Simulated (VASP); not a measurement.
# Na2GaOsC6N6 (Fm-3m) in VASP: a series of runs

The runs below take Na2GaOsC6N6 through relaxation of cell and atoms, single point, with PBE.

Everything below comes from runs of VASP 6.6.1. Logs are shortened: lines on timing, memory, paths and dates and some standing lists are left out, and cuts for length are marked.

**1. The cell of the first run**

The structure is cubic, space group Fm-3m (No. 225). Conventional cell: a = 10.465 Å, b = 10.465 Å, c = 10.465 Å, α = 90.00°, β = 90.00°, γ = 90.00°. Na (site symmetry -43m) has 12 N at 3.75 Å and 12 C at 3.75 Å and 4 Ga at 4.53 Å and 4 Os at 4.53 Å within 4.9 Å. Ga (site symmetry m-3m) has 6 N at 2.04 Å within 2.7 Å. Os (site symmetry m-3m) has 6 C at 2.02 Å within 2.7 Å. Within 1.6 Å of C (site symmetry 4mm) lie 1 N at 1.18 Å. N (site symmetry 4mm) has 1 C at 1.18 Å within 1.6 Å.

**2. Relaxation of cell and atoms, PBE**

INCAR

```
PREC = Accurate
ENCUT = 600
EDIFF = 1E-7
ISMEAR = 0
SIGMA = 0.1
LREAL = Auto
LASPH = T
NELM = 100
ALGO = Normal
ISIF = 3
LWAVE = F
LCHARG = F
GGA = PE
IBRION = 2
NSW = 100
EDIFFG = -0.01
```

KPOINTS

```
Automatic mesh
0
Gamma
  6 6 6
```

POSCAR

```
Na2GaOsC6N6
1.0
    0.0000000000      5.2326624914      5.2326624914
    5.2326624914      0.0000000000      5.2326624914
    5.2326624914      5.2326624914      0.0000000000
Na Ga Os C N
2 1 1 6 6
Direct
    0.2500000000      0.2500000000      0.2500000000
    0.7500000000      0.7500000000      0.7500000000
    0.5000000000      0.5000000000      0.5000000000
    0.0000000000      0.0000000000      0.0000000000
    0.8068881016      0.1931118984      0.1931118984
    0.1931118984      0.8068881016      0.1931118984
    0.1931118984      0.1931118984      0.8068881016
    0.1931118984      0.8068881016      0.8068881016
    0.8068881016      0.1931118984      0.8068881016
    0.8068881016      0.8068881016      0.1931118984
    0.6945747018      0.3054252982      0.3054252982
    0.3054252982      0.6945747018      0.3054252982
    0.3054252982      0.3054252982      0.6945747018
    0.3054252982      0.6945747018      0.6945747018
    0.6945747018      0.3054252982      0.6945747018
    0.6945747018      0.6945747018      0.3054252982
```

Potentials or basis: VASP PAW PBE potentials, release 64 (Na_pv, Ga_d, Os, C, N).

Launch:

```
> cat potpaw_PBE.64/Na_pv/POTCAR potpaw_PBE.64/Ga_d/POTCAR potpaw_PBE.64/Os/POTCAR potpaw_PBE.64/C/POTCAR potpaw_PBE.64/N/POTCAR > POTCAR
> mpirun -np 1 vasp_std > vasp.out
```

OUTCAR:

```text
PREC = Accurate
   ENCUT = 600
   EDIFF = 1E-7
   ISMEAR = 0
   LREAL = Auto
   LASPH = T
   NELM = 100
   ISIF = 3
   GGA = PE
   IBRION = 2
   NSW = 100
   EDIFFG = -0.01

 ion  position               nearest neighbor table
   1  0.250  0.250  0.250-
   2  0.750  0.750  0.750-
   3  0.500  0.500  0.500-  11 2.04  12 2.04  13 2.04  14 2.04  15 2.04  16 2.04
   4  0.000  0.000  0.000-   5 2.02   6 2.02   7 2.02   8 2.02   9 2.02  10 2.02
   5  0.807  0.193  0.193-  11 1.18   4 2.02
   6  0.193  0.807  0.193-  12 1.18   4 2.02
   7  0.193  0.193  0.807-  13 1.18   4 2.02
   8  0.193  0.807  0.807-  14 1.18   4 2.02
   9  0.807  0.193  0.807-  15 1.18   4 2.02
  10  0.807  0.807  0.193-  16 1.18   4 2.02
  11  0.695  0.305  0.305-   5 1.18   3 2.04
  12  0.305  0.695  0.305-   6 1.18   3 2.04
  13  0.305  0.305  0.695-   7 1.18   3 2.04
  14  0.305  0.695  0.695-   8 1.18   3 2.04
  15  0.695  0.305  0.695-   9 1.18   3 2.04
  16  0.695  0.695  0.305-  10 1.18   3 2.04

  LATTYP: Found a face centered cubic cell.
 ALAT       =    10.4653249828

  Lattice vectors:

 A1 = (   0.0000000000,   5.2326624914,   5.2326624914)
 A2 = (   5.2326624914,   0.0000000000,   5.2326624914)
 A3 = (   5.2326624914,   5.2326624914,   0.0000000000)

Analysis of symmetry for initial positions (statically):
=====================================================================
 Subroutine PRICEL returns:
 Original cell was already a primitive cell.

 Routine SETGRP: Setting up the symmetry group for a
 face centered cubic supercell.

 Subroutine GETGRP returns: Found 48 space group operations
 (whereof 48 operations were pure point group operations)
 out of a pool of 48 trial point group operations.

The static configuration has the point symmetry O_h .

Analysis of symmetry for dynamics (positions and initial velocities):
=====================================================================
 Subroutine PRICEL returns:
 Original cell was already a primitive cell.

 Routine SETGRP: Setting up the symmetry group for a
 face centered cubic supercell.

 Subroutine GETGRP returns: Found 48 space group operations
 (whereof 48 operations were pure point group operations)
 out of a pool of 48 trial point group operations.

The dynamic configuration has the point symmetry O_h .

 Subroutine INISYM returns: Found 48 space group operations
 (whereof 48 operations are pure point group operations),
 and found     1 'primitive' translations

----------------------------------------------------------------------------------------

                                     Primitive cell

  volume of cell :     286.5485

  direct lattice vectors                    reciprocal lattice vectors
     0.000000000  5.232662491  5.232662491    -0.095553650  0.095553650  0.095553650
     5.232662491  0.000000000  5.232662491     0.095553650 -0.095553650  0.095553650
     5.232662491  5.232662491  0.000000000     0.095553650  0.095553650 -0.095553650

  length of vectors
     7.400102263  7.400102263  7.400102263     0.165503777  0.165503777  0.165503777

  position of ions in fractional coordinates (direct lattice)
     0.250000000  0.250000000  0.250000000
     0.750000000  0.750000000  0.750000000
     0.500000000  0.500000000  0.500000000
     0.000000000  0.000000000  0.000000000
     0.806888102  0.193111898  0.193111898
     0.193111898  0.806888102  0.193111898
[... 8 lines left out ...]
     0.694574702  0.305425298  0.694574702
     0.694574702  0.694574702  0.305425298

  ion indices of the primitive-cell ions
   primitive index   ion index
                 1           1
                 2           2
                 3           3
                 4           4
                 5           5
                 6           6
[... 8 lines left out ...]
                15          15
                16          16

----------------------------------------------------------------------------------------

 KPOINTS: Automatic mesh

Automatic generation of k-mesh.
 Grid dimensions read from file:
 generate k-points for:    6    6    6

 Generating k-lattice:

  Cartesian coordinates                     Fractional coordinates (reciprocal lattice)
    -0.015925608  0.015925608  0.015925608     0.166666667  0.000000000  0.000000000
     0.015925608 -0.015925608  0.015925608     0.000000000  0.166666667  0.000000000
     0.015925608  0.015925608 -0.015925608     0.000000000  0.000000000  0.166666667

  Length of vectors
     0.027583963  0.027583963  0.027583963

  Shift w.r.t. Gamma in fractional coordinates (k-lattice)
     0.000000000  0.000000000  0.000000000

 Subroutine IBZKPT returns following result:
 ===========================================

 Found     16 irreducible k-points:

 Following reciprocal coordinates:
            Coordinates               Weight
  0.000000  0.000000  0.000000      1.000000
  0.166667  0.000000  0.000000      8.000000
  0.333333  0.000000  0.000000      8.000000
  0.500000  0.000000  0.000000      4.000000
  0.166667  0.166667  0.000000      6.000000
  0.333333  0.166667  0.000000     24.000000
[... 8 lines left out ...]
 -0.333333  0.333333  0.166667     24.000000
 -0.333333  0.500000  0.166667     12.000000
   k-points           NKPTS =     16   k-points in BZ     NKDIM =     16   number of bands    NBANDS=     53
   number of dos      NEDOS =    301   number of ions     NIONS =     16
   total plane-waves  NPLWV = 216000
   dimension x,y,z NGX =    60 NGY =   60 NGZ =   60
   dimension x,y,z NGXF=   120 NGYF=  120 NGZF=  120
   ions per type =               2   1   1   6   6
   NGX,Y,Z   is equivalent  to a cutoff of  13.48, 13.48, 13.48 a.u.
   NGXF,Y,Z  is equivalent  to a cutoff of  26.96, 26.96, 26.96 a.u.
 SYSTEM =  unknown system
   PREC   = accura    normal or accurate (medium, high low for compatibility)
   ISTART =      0    job   : 0-new  1-cont  2-samecut
   ICHARG =      2    charge: 1-file 2-atom 10-const
   ISPIN  =      1    spin polarized calculation?
   LNONCOLLINEAR =      F non collinear calculations
   LSORBIT =      F    spin-orbit coupling
   LASPH  =      T    aspherical Exc in radial PAW
   ENCUT  =  600.0 eV  44.10 Ry    6.64 a.u.  14.78 14.78 14.78*2*pi/ulx,y,z
   NELM   =    100;   NELMIN=  2; NELMDL= -5     # of ELM steps
   EDIFF  = 0.1E-06   stopping-criterion for ELM
   LREAL  =      T    real-space projection
   EDIFFG = -.1E-01   stopping-criterion for IOM
   NSW    =    100    number of steps for IOM
   IBRION =      2    ionic relax: 0-MD 1-quasi-New 2-CG
   NFREE  =      1    steps in history (QN), initial steepest desc. (CG)
   ISIF   =      3    stress and relaxation
   ISYM   =      2    0-nonsym 1-usesym 2-fastsym
   POTIM  = 0.5000    time-step for ionic-motion
   TEBEG  =    0.0;   TEEND  =   0.0 temperature during run
   PSTRESS=    0.0 pullay stress
   NELECT =      89.0000    total number of electrons
   NUPDOWN=      -1.0000    fix difference up-down
   EMIN   =  10.00;   EMAX   =-10.00  energy-range for DOS
   EFERMI =   0.00;   METHOD = LEGACY
   ISMEAR =     0;   SIGMA  =   0.10  broadening in eV -4-tet -1-fermi 0-gaus
   EFERMI_NEDOS =   21; number of points for ismear=-14 and -15
   IALGO  =     38    algorithm
   IMIX   =      4    mixing-type and parameters
     AMIX     =   0.40;   BMIX     =  1.00
     AMIX_MAG =   1.60;   BMIX_MAG =  1.00
  volume/ion in A,a.u.               =      17.91       120.86
  Fermi-wavevector in a.u.,A,eV,Ry     =   1.108678  2.095098 16.723832  1.229167
  Thomas-Fermi vector in A             =   2.245208
   LORBIT       =      0    0 simple, 1 ext, 2 COOP (PROOUT), +10 PAW based schemes
   GGA     = PE    functional components
   LHFCALC =     F    Hartree Fock is set to
   AEXX    =    0.0000 exact exchange contribution
   IVDW    =     0    specifies the selected vdW correction
   LEPSILON=     F    determine dielectric tensor
   LRPA    =     F    only Hartree local field effects (RPA)
 conjugate gradient relaxation of ions
 non-spin polarized calculation
 Gauss-broadening in eV      SIGMA  =   0.10
  energy-cutoff  :      600.00
  volume of cell :      286.55
 maximum number of plane-waves:      9588
   NGX = 29   NGY = 29   NGZ = 29

--------------------------------------- Ionic step        1  -------------------------------------------

 number of electron      89.0000014 magnetization

 Free energy of the ion-electron system (eV)
  ---------------------------------------------------
  ext. energy  EPLUGINS =         0.00000000
  ---------------------------------------------------
  free energy    TOTEN  =      -120.43670326 eV

  energy without entropy =     -120.41976822  energy(sigma->0) =     -120.42823574

------------------------ aborting loop because EDIFF is reached ----------------------------------------

  FORCE on cell =-STRESS in cart. coord.  units (eV):
  Direction    XX          YY          ZZ          XY          YZ          ZX
  --------------------------------------------------------------------------------------
  -------------------------------------------------------------------------------------
  Total        0.7546751      0.7546751      0.7546751     -0.0000000      0.0000000      0.0000000
  in kB        4.2196110      4.2196110      4.2196110     -0.0000000      0.0000000      0.0000000
  external PRESSURE =       4.2196110 kB  Pullay stress =       0.0000000 kB

 VOLUME and BASIS-vectors are now :
 -----------------------------------------------------------------------------
  energy-cutoff  :      600.00
  volume of cell :      286.55
      direct lattice vectors                 reciprocal lattice vectors
     0.000000000  5.232662491  5.232662491    -0.095553650  0.095553650  0.095553650
     5.232662491  0.000000000  5.232662491     0.095553650 -0.095553650  0.095553650
     5.232662491  5.232662491  0.000000000     0.095553650  0.095553650 -0.095553650
[... 158 lines left out ...]
      5.23371      2.02042      5.23371        -0.000000      0.037698      0.000000
[... 8 lines left out ...]
      5.23371      7.26923      5.23371        -0.000000     -0.011306     -0.000000
      5.23371      5.23371      7.26923        -0.000000      0.000000     -0.011306
 -----------------------------------------------------------------------------------
    total drift:                               -0.000000      0.000000      0.000000

  FREE ENERGIE OF THE ION-ELECTRON SYSTEM (eV)
  ---------------------------------------------------
  free  energy   TOTEN  =      -120.4385053039 eV

  energy  without entropy=     -120.4213995243  energy(sigma->0) =     -120.42995241

--------------------------------------- Ionic step        5  -------------------------------------------

 number of electron      89.0000015 magnetization

 Free energy of the ion-electron system (eV)
  ---------------------------------------------------
  ext. energy  EPLUGINS =         0.00000000
  ---------------------------------------------------
  free energy    TOTEN  =      -120.43880262 eV

  energy without entropy =     -120.42167063  energy(sigma->0) =     -120.43023663

 E-fermi :   3.3147     XC(G=0):  -7.8770

 val. band max:        3.3030546165   @ k =   0.5000   0.0000   0.0000
 cond. band min:       3.3573614243   @ k =   0.5000   0.1667   0.0000
 fundamental gap:      0.0543068079
 Fermi energy:         3.3146895441

 k-point     1 :       0.0000    0.0000    0.0000
  band No.  band energies     occupation
      1     -23.6943      2.00000
      2     -23.6943      2.00000
      3     -23.6943      2.00000
      4     -23.6941      2.00000
      5     -23.6941      2.00000
      6     -23.6941      2.00000
[... 910 lines left out ...]
      7.85520      7.85520      7.85520        -0.000000     -0.000000      0.000000
      5.23680      5.23680      5.23680        -0.000000     -0.000000      0.000000
      5.23680      5.23680      0.00000         0.000000      0.000000      0.000000
      2.02291      5.23680      5.23680        -0.002217      0.000000      0.000000
      5.23680      2.02291      5.23680         0.000000     -0.002217      0.000000
[... 8 lines left out ...]
      5.23680      7.27284      5.23680         0.000000     -0.002918      0.000000
      5.23680      5.23680      7.27284         0.000000      0.000000     -0.002918
 -----------------------------------------------------------------------------------
    total drift:                                0.000000     -0.000000     -0.000000

  FREE ENERGIE OF THE ION-ELECTRON SYSTEM (eV)
  ---------------------------------------------------
  free  energy   TOTEN  =      -120.4388026227 eV

  energy  without entropy=     -120.4216706300  energy(sigma->0) =     -120.43023663

 reached required accuracy - stopping structural energy minimisation
```

Wall time 66 min (1 thread of Intel Xeon 8259CL, shared host); peak memory 0.66 GiB.

What came out:

| Item | Value |
| --- | --- |
| Free energy | -120.4388 eV |
| Relaxed volume | 17.95 Å³/atom |
| Relaxed cell | a = 7.406 Å, b = 7.406 Å, c = 7.406 Å, α = 60.00°, β = 60.00°, γ = 60.00° |
| Space group after relaxing (to 0.1 Å) | Fm-3m (No. 225) |
| Energy gained by relaxing | 0.1 meV/atom |
| Ionic steps | 5 |
| Pressure after relaxing | 0.0 GPa |
| Band gap on the k mesh | zero (an odd number of electrons rules out a gap without spin polarisation) |

Forces in eV/Å, atoms in the order of the input:
```
Na   0.000  0.000  0.000
Na   0.000  0.000  0.000
Ga   0.000  0.000  0.000
Os   0.000  0.000  0.000
C   -0.002  0.000  0.000
C    0.000 -0.002  0.000
C    0.000  0.000 -0.002
C    0.002  0.000  0.000
C    0.000  0.002  0.000
C    0.000  0.000  0.002
N    0.003  0.000  0.000
N    0.000  0.003  0.000
N    0.000  0.000  0.003
N   -0.003  0.000  0.000
N    0.000 -0.003  0.000
N    0.000  0.000 -0.003
```

Step by step:
```csv
step,energy change (eV),largest force (eV/Å),pressure (GPa),volume (Å³)
1,0.0000,0.2701,0.42,286.55
2,0.1746,2.4454,-2.65,288.51
3,-0.0018,0.0427,0.12,286.72
4,-0.0018,0.0377,0.12,286.72
5,-0.0021,0.0029,-0.03,287.23
```

Final structure:
```
CELL_PARAMETERS angstrom
0.00000 5.23680 5.23680
5.23680 0.00000 5.23680
5.23680 5.23680 0.00000
ATOMIC_POSITIONS crystal
Na 0.25000 0.25000 0.25000
Na 0.75000 0.75000 0.75000
Ga 0.50000 0.50000 0.50000
Os 0.00000 0.00000 0.00000
C 0.80686 0.19314 0.19314
C 0.19314 0.80686 0.19314
C 0.19314 0.19314 0.80686
C 0.19314 0.80686 0.80686
C 0.80686 0.19314 0.80686
C 0.80686 0.80686 0.19314
N 0.69440 0.30560 0.30560
N 0.30560 0.69440 0.30560
N 0.30560 0.30560 0.69440
N 0.30560 0.69440 0.69440
N 0.69440 0.30560 0.69440
N 0.69440 0.69440 0.30560
```

Caveat: spin-orbit coupling is left out, which moves the levels of the heavy elements; an odd number of electrons without spin polarisation forces a metal; a magnetic or distorted state may lie lower.

**3. Single point, PBE, collinear spin**

INCAR

```
  PREC = Accurate
  ENCUT = 520
  EDIFF = 1E-7
  ISMEAR = 0
  SIGMA = 0.1
  LREAL = Auto
  LASPH = True
  NELM = 150
  ALGO = Normal
  ISIF = 2
  LWAVE = False
  LCHARG = False
  ISPIN = 2
  MAGMOM = 0 0 0 1 0 0 0 0 0 0 0 0 0 0 0 0
  LORBIT = 11
  LMAXMIX = 4
  GGA = PE
  NBANDS = 62
```

KPOINTS

```
regular mesh
0
Gamma
  4 4 4
```

POSCAR is that of step 2.

Potentials or basis: VASP PAW PBE potentials, release 64 (Na_pv, Ga_d, Os, C, N).

Launch:

```
> cat potpaw_PBE.64/Na_pv/POTCAR potpaw_PBE.64/Ga_d/POTCAR potpaw_PBE.64/Os/POTCAR potpaw_PBE.64/C/POTCAR potpaw_PBE.64/N/POTCAR > POTCAR
> mpirun -np 1 vasp_std > vasp.out
```

It took 16 min on 1 thread of Intel Xeon 8481C, shared host; peak memory 0.67 GiB.

Results (log left out):

| Quantity | Value |
| --- | --- |
| Free energy | -120.4128 eV |
| Pressure | 0.5 GPa |
| Largest force | 0.315 eV/Å |
| Net moment | 0.00 μB per cell |
| Valence electrons inside the program's atomic spheres | Na 6.01; Ga 11.55; Os 8.00; C 2.58; N 3.91 |

Forces on the atoms (eV/Å):
```
Na   0.000  0.000  0.000
Na   0.000  0.000  0.000
Ga   0.000  0.000  0.000
Os   0.000  0.000  0.000
C   -0.260  0.000  0.000
C    0.000 -0.260  0.000
C    0.000  0.000 -0.260
C    0.260  0.000  0.000
C    0.000  0.260  0.000
C    0.000  0.000  0.260
N    0.315  0.000  0.000
N    0.000  0.315  0.000
N    0.000  0.000  0.315
N   -0.315  0.000  0.000
N    0.000 -0.315  0.000
N    0.000  0.000 -0.315
```

Levels at points of the mesh, in eV from the Fermi level:
Spin up:
```csv
k point,band 42,band 43,band 44,band 45,band 46,band 47,band 48,band 49
"(0.00, 0.00, 0.00)",-4.35,-4.35,-4.35,-0.85,0.56,0.81,0.81,0.81
"(0.50, 0.00, 0.00)",-4.06,-3.97,-3.97,-0.03,0.23,0.70,0.70,0.70
"(0.50, 0.50, 0.00)",-4.35,-3.70,-3.70,0.21,0.73,0.85,1.09,1.09
```
Spin down:
```tsv
k point	band 42	band 43	band 44	band 45	band 46	band 47	band 48	band 49
(0.00, 0.00, 0.00)	-4.35	-4.35	-4.35	-0.85	0.56	0.81	0.81	0.81
(0.50, 0.00, 0.00)	-4.06	-3.97	-3.97	-0.03	0.23	0.70	0.70	0.70
(0.50, 0.50, 0.00)	-4.35	-3.70	-3.70	0.21	0.73	0.85	1.09	1.09
```

Caveat: spin-orbit coupling is left out, which moves the levels of the heavy elements.

The gap in the log of VASP goes by the Fermi energy; the results here count the filled bands.